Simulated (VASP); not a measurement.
# SiO2 (P6_422) in VASP: a series of runs

Runs on SiO2. Level: LDA. Tasks: single point, relaxation of cell and atoms.

All numbers are computed with VASP 6.6.1; they aren't measurements. Logs are shortened: lines on timing, memory, paths and dates and some standing lists are left out, and cuts for length are marked.

**1. The cell of the first run**

Symmetry: P6_422, No. 181, hexagonal system. Conventional cell: a = 5.089 Å, b = 5.089 Å, c = 5.457 Å, α = 90.00°, β = 90.00°, γ = 120.00°. Si (site symmetry 222) has 4 O at 1.61 Å within 2.1 Å. O (site symmetry 2) has 2 Si at 1.61 Å within 2.1 Å.

**2. Single point, LDA (biaxial strain in the a-b plane: +1.0 %, then relaxed in part)**

INCAR

```
PREC = Accurate
ENCUT = 520
EDIFF = 1E-6
ISMEAR = 0
SIGMA = 0.02
LREAL = False
LASPH = True
NELM = 60
ALGO = Normal
ISIF = 2
LWAVE = False
LCHARG = False
GGA = CA
NBANDS = 34
```

KPOINTS

```
regular mesh
0
Gamma
  6 6 4
```

POSCAR

```
SiO2
1.0
    5.0890853805      0.0000000000      0.0000000000
   -2.5445426903      4.4072772216      0.0000000000
    0.0000000000      0.0000000000      5.4574693075
Si O
3 6
Direct
    0.0000000000      0.5000000000      0.3333333333
    0.5000000000      0.5000000000      0.6666666667
    0.5000000000      0.0000000000      0.0000000000
    0.5825682381      0.7912841191      0.8333333333
    0.7912841191      0.5825682381      0.5000000000
    0.7912841191      0.2087158809      0.1666666667
    0.4174317619      0.2087158809      0.8333333333
    0.2087158809      0.4174317619      0.5000000000
    0.2087158809      0.7912841191      0.1666666667
```

Potentials or basis: VASP PAW LDA potentials, release 64 (Si, O).

Launch:

```bash
> cat potpaw_LDA.64/Si/POTCAR potpaw_LDA.64/O/POTCAR > POTCAR
> mpirun -np 1 vasp_std > vasp.out
```

OUTCAR:

```text
PREC = Accurate
   ENCUT = 520
   EDIFF = 1E-6
   ISMEAR = 0
   LREAL = False
   LASPH = True
   NELM = 60
   ISIF = 2
   GGA = CA

 ion  position               nearest neighbor table
   1  0.000  0.500  0.333-   6 1.61   9 1.61   8 1.61   5 1.61   3 3.13   3 3.13   2 3.13   2 3.13

   2  0.500  0.500  0.667-   4 1.61   7 1.61   5 1.61   8 1.61   3 3.13   3 3.13   1 3.13   1 3.13

   3  0.500  0.000  0.000-   4 1.61   7 1.61   6 1.61   9 1.61   1 3.13   1 3.13   2 3.13   2 3.13

   4  0.583  0.791  0.833-   3 1.61   2 1.61
   5  0.791  0.583  0.500-   1 1.61   2 1.61
   6  0.791  0.209  0.167-   1 1.61   3 1.61
   7  0.417  0.209  0.833-   3 1.61   2 1.61
   8  0.209  0.417  0.500-   1 1.61   2 1.61
   9  0.209  0.791  0.167-   1 1.61   3 1.61

  LATTYP: Found a hexagonal cell.
 ALAT       =     5.0890853805
 C/A-ratio  =     1.0723870596

  Lattice vectors:

 A1 = (   5.0890853805,   0.0000000000,   0.0000000000)
 A2 = (  -2.5445426903,   4.4072772216,   0.0000000000)
 A3 = (   0.0000000000,   0.0000000000,   5.4574693075)

Analysis of symmetry for initial positions (statically):
=====================================================================
 Subroutine PRICEL returns:
 Original cell was already a primitive cell.

 Routine SETGRP: Setting up the symmetry group for a
 hexagonal supercell.

 Subroutine GETGRP returns: Found 12 space group operations
 (whereof  4 operations were pure point group operations)
 out of a pool of 24 trial point group operations.

The static configuration has the point symmetry D_2 .
 The point group associated with its full space group is D_6 .

Analysis of symmetry for dynamics (positions and initial velocities):
=====================================================================
 Subroutine PRICEL returns:
 Original cell was already a primitive cell.

 Routine SETGRP: Setting up the symmetry group for a
 hexagonal supercell.

 Subroutine GETGRP returns: Found 12 space group operations
 (whereof  4 operations were pure point group operations)
 out of a pool of 24 trial point group operations.

The dynamic configuration has the point symmetry D_2 .
 The point group associated with its full space group is D_6 .

 Subroutine INISYM returns: Found 12 space group operations
 (whereof  4 operations are pure point group operations),
 and found     1 'primitive' translations

----------------------------------------------------------------------------------------

                                     Primitive cell

  volume of cell :     122.4056

  direct lattice vectors                    reciprocal lattice vectors
     5.089085381  0.000000000  0.000000000     0.196498963  0.113448729  0.000000000
    -2.544542690  4.407277222  0.000000000     0.000000000  0.226897458  0.000000000
     0.000000000  0.000000000  5.457469308     0.000000000  0.000000000  0.183235112

  length of vectors
     5.089085381  5.089085381  5.457469308     0.226897458  0.226897458  0.183235112

  position of ions in fractional coordinates (direct lattice)
     0.000000000  0.500000000  0.333333333
     0.500000000  0.500000000  0.666666667
     0.500000000  0.000000000  0.000000000
     0.582568238  0.791284119  0.833333333
     0.791284119  0.582568238  0.500000000
     0.791284119  0.208715881  0.166666667
     0.417431762  0.208715881  0.833333333
     0.208715881  0.417431762  0.500000000
     0.208715881  0.791284119  0.166666667

  ion indices of the primitive-cell ions
   primitive index   ion index
                 1           1
                 2           2
                 3           3
                 4           4
                 5           5
                 6           6
                 7           7
                 8           8
                 9           9

----------------------------------------------------------------------------------------

 KPOINTS: regular mesh

Automatic generation of k-mesh.
 Grid dimensions read from file:
 generate k-points for:    6    6    4

 Generating k-lattice:

  Cartesian coordinates                     Fractional coordinates (reciprocal lattice)
     0.032749827  0.018908122  0.000000000     0.166666667  0.000000000  0.000000000
     0.000000000  0.037816243  0.000000000     0.000000000  0.166666667  0.000000000
     0.000000000  0.000000000  0.045808778     0.000000000  0.000000000  0.250000000

  Length of vectors
     0.037816243  0.037816243  0.045808778

  Shift w.r.t. Gamma in fractional coordinates (k-lattice)
     0.000000000  0.000000000  0.000000000

 Subroutine IBZKPT returns following result:
 ===========================================

 Found     21 irreducible k-points:

 Following reciprocal coordinates:
            Coordinates               Weight
  0.000000  0.000000  0.000000      1.000000
  0.166667 -0.000000  0.000000      6.000000
  0.333333  0.000000  0.000000      6.000000
  0.500000  0.000000  0.000000      3.000000
  0.166667  0.166667  0.000000      6.000000
  0.333333  0.166667  0.000000     12.000000
[... 13 lines left out ...]
  0.333333  0.166667  0.500000     12.000000
  0.333333  0.333333  0.500000      2.000000
   k-points           NKPTS =     21   k-points in BZ     NKDIM =     21   number of bands    NBANDS=     34
   number of dos      NEDOS =    301   number of ions     NIONS =      9
   total plane-waves  NPLWV =  67200
   dimension x,y,z NGX =    40 NGY =   40 NGZ =   42
   dimension x,y,z NGXF=    80 NGYF=   80 NGZF=   84
   ions per type =               3   6
   NGX,Y,Z   is equivalent  to a cutoff of  13.07, 13.07, 12.79 a.u.
   NGXF,Y,Z  is equivalent  to a cutoff of  26.13, 26.13, 25.59 a.u.
 SYSTEM =  unknown system
   PREC   = accura    normal or accurate (medium, high low for compatibility)
   ISTART =      0    job   : 0-new  1-cont  2-samecut
   ICHARG =      2    charge: 1-file 2-atom 10-const
   ISPIN  =      1    spin polarized calculation?
   LNONCOLLINEAR =      F non collinear calculations
   LSORBIT =      F    spin-orbit coupling
   LASPH  =      T    aspherical Exc in radial PAW
   ENCUT  =  520.0 eV  38.22 Ry    6.18 a.u.   9.46  9.46 10.15*2*pi/ulx,y,z
   NELM   =     60;   NELMIN=  2; NELMDL= -5     # of ELM steps
   EDIFF  = 0.1E-05   stopping-criterion for ELM
   LREAL  =      F    real-space projection
   EDIFFG = 0.1E-04   stopping-criterion for IOM
   NSW    =      0    number of steps for IOM
   IBRION =     -1    ionic relax: 0-MD 1-quasi-New 2-CG
   NFREE  =      0    steps in history (QN), initial steepest desc. (CG)
   ISIF   =      2    stress and relaxation
   ISYM   =      2    0-nonsym 1-usesym 2-fastsym
   POTIM  = 0.5000    time-step for ionic-motion
   TEBEG  =    0.0;   TEEND  =   0.0 temperature during run
   PSTRESS=    0.0 pullay stress
   NELECT =      48.0000    total number of electrons
   NUPDOWN=      -1.0000    fix difference up-down
   EMIN   =  10.00;   EMAX   =-10.00  energy-range for DOS
   EFERMI =   0.00;   METHOD = LEGACY
   ISMEAR =     0;   SIGMA  =   0.02  broadening in eV -4-tet -1-fermi 0-gaus
   EFERMI_NEDOS =   21; number of points for ismear=-14 and -15
   IALGO  =     38    algorithm
   IMIX   =      4    mixing-type and parameters
     AMIX     =   0.40;   BMIX     =  1.00
     AMIX_MAG =   1.60;   BMIX_MAG =  1.00
  volume/ion in A,a.u.               =      13.60        91.78
  Fermi-wavevector in a.u.,A,eV,Ry     =   1.198270  2.264402 19.535947  1.435852
  Thomas-Fermi vector in A             =   2.334164
   LORBIT       =      0    0 simple, 1 ext, 2 COOP (PROOUT), +10 PAW based schemes
   GGA     = CA    functional components
   LHFCALC =     F    Hartree Fock is set to
   AEXX    =    0.0000 exact exchange contribution
   IVDW    =     0    specifies the selected vdW correction
   LEPSILON=     F    determine dielectric tensor
   LRPA    =     F    only Hartree local field effects (RPA)
 non-spin polarized calculation
 Gauss-broadening in eV      SIGMA  =   0.02
  energy-cutoff  :      520.00
  volume of cell :      122.41
 maximum number of plane-waves:      3332
 NGX is ok and might be reduce to    40
   NGX = 19   NGY = 19   NGZ = 21

 number of electron      48.0000000 magnetization

 Free energy of the ion-electron system (eV)
  ---------------------------------------------------
  ext. energy  EPLUGINS =         0.00000000
  ---------------------------------------------------
  free energy    TOTEN  =       -77.80328338 eV

  energy without entropy =      -77.80328338  energy(sigma->0) =      -77.80328338

 E-fermi :   0.4059     XC(G=0):  -9.3261

 val. band max:        0.3041540973   @ k =   0.5000   0.0000   0.0000
 cond. band min:       5.7720172132   @ k =   0.0000   0.0000   0.0000
 fundamental gap:      5.4678631159
 Fermi energy:         0.4059168328

 k-point     1 :       0.0000    0.0000    0.0000
  band No.  band energies     occupation
      1     -18.9097      2.00000
      2     -17.3689      2.00000
      3     -17.3689      2.00000
      4     -16.7936      2.00000
      5     -16.7283      2.00000
      6     -16.7283      2.00000
[... 26 lines left out ...]
     33      13.0313      0.00000
     34      13.0313      0.00000

 k-point     2 :       0.1667   -0.0000    0.0000
  band No.  band energies     occupation
      1     -18.8341      2.00000
      2     -17.4886      2.00000
      3     -17.3682      2.00000
      4     -16.7802      2.00000
      5     -16.7353      2.00000
      6     -16.7287      2.00000
[... 26 lines left out ...]
     33      13.0288      0.00000
     34      13.2875      0.00000
[... 664 lines left out ...]
     33      11.3323      0.00000
     34      11.5632      0.00000

 k-point    21 :       0.3333    0.3333    0.5000
  band No.  band energies     occupation
      1     -18.3924      2.00000
      2     -17.7234      2.00000
      3     -17.7234      2.00000
      4     -16.7889      2.00000
      5     -16.7314      2.00000
      6     -16.7314      2.00000
[... 26 lines left out ...]
     33      11.4372      0.00000
     34      11.4407      0.00000

------------------------ aborting loop because EDIFF is reached ----------------------------------------

  FORCE on cell =-STRESS in cart. coord.  units (eV):
  Direction    XX          YY          ZZ          XY          YZ          ZX
  --------------------------------------------------------------------------------------
  -------------------------------------------------------------------------------------
  Total       -0.6455593     -0.6455593      0.4577963      0.0000000     -0.0000000      0.0000000
  in kB       -8.4497788     -8.4497788      5.9921335      0.0000000     -0.0000000      0.0000000
  external PRESSURE =      -3.6358080 kB  Pullay stress =       0.0000000 kB

 VOLUME and BASIS-vectors are now :
 -----------------------------------------------------------------------------
  energy-cutoff  :      520.00
  volume of cell :      122.41
      direct lattice vectors                 reciprocal lattice vectors
     5.089085381  0.000000000  0.000000000     0.196498963  0.113448729  0.000000000
    -2.544542690  4.407277222  0.000000000     0.000000000  0.226897458  0.000000000
     0.000000000  0.000000000  5.457469308     0.000000000  0.000000000  0.183235112

 POSITION                                       TOTAL-FORCE (eV/Angst)
 -----------------------------------------------------------------------------------
     -1.27227      2.20364      1.81916         0.000000      0.000000     -0.000000
      1.27227      2.20364      3.63831         0.000000      0.000000      0.000000
      2.54454      0.00000      0.00000        -0.000000      0.000000      0.000000
      0.95128      3.48741      4.54789         0.006280      0.003626     -0.000000
      2.54454      2.56754      2.72873        -0.000000      0.007251     -0.000000
      3.49583      0.91987      0.90958         0.006280     -0.003626      0.000000
      1.59326      0.91987      4.54789        -0.006280     -0.003626      0.000000
     -0.00000      1.83974      2.72873         0.000000     -0.007251     -0.000000
     -0.95128      3.48741      0.90958        -0.006280      0.003626     -0.000000
 -----------------------------------------------------------------------------------
    total drift:                                0.000000     -0.000000      0.000001

  FREE ENERGIE OF THE ION-ELECTRON SYSTEM (eV)
  ---------------------------------------------------
  free  energy   TOTEN  =       -77.8032833818 eV

  energy  without entropy=      -77.8032833818  energy(sigma->0) =      -77.80328338
```

It took 53 s on 1 thread of AMD EPYC 9R14 (Zen 4), shared host; peak memory 0.19 GiB.

Results:

```yaml
Free_energy: -77.8033 eV
Pressure: -0.4 GPa
Largest_force: 0.007 eV/Å
Band_gap_on_the_k_mesh: 5.47 eV, indirect (least direct gap 5.72 eV)
```

Forces on the atoms (eV/Å):
```
Si   0.000  0.000  0.000
Si   0.000  0.000  0.000
Si   0.000  0.000  0.000
O    0.006  0.004  0.000
O    0.000  0.007  0.000
O    0.006 -0.004  0.000
O   -0.006 -0.004  0.000
O    0.000 -0.007  0.000
O   -0.006  0.004  0.000
```

Caveat: the cell differs from its parent crystal (biaxial strain in the a-b plane: +1.0 %, then relaxed in part). A k mesh can miss the band edges.

[end of part 1 of 2]
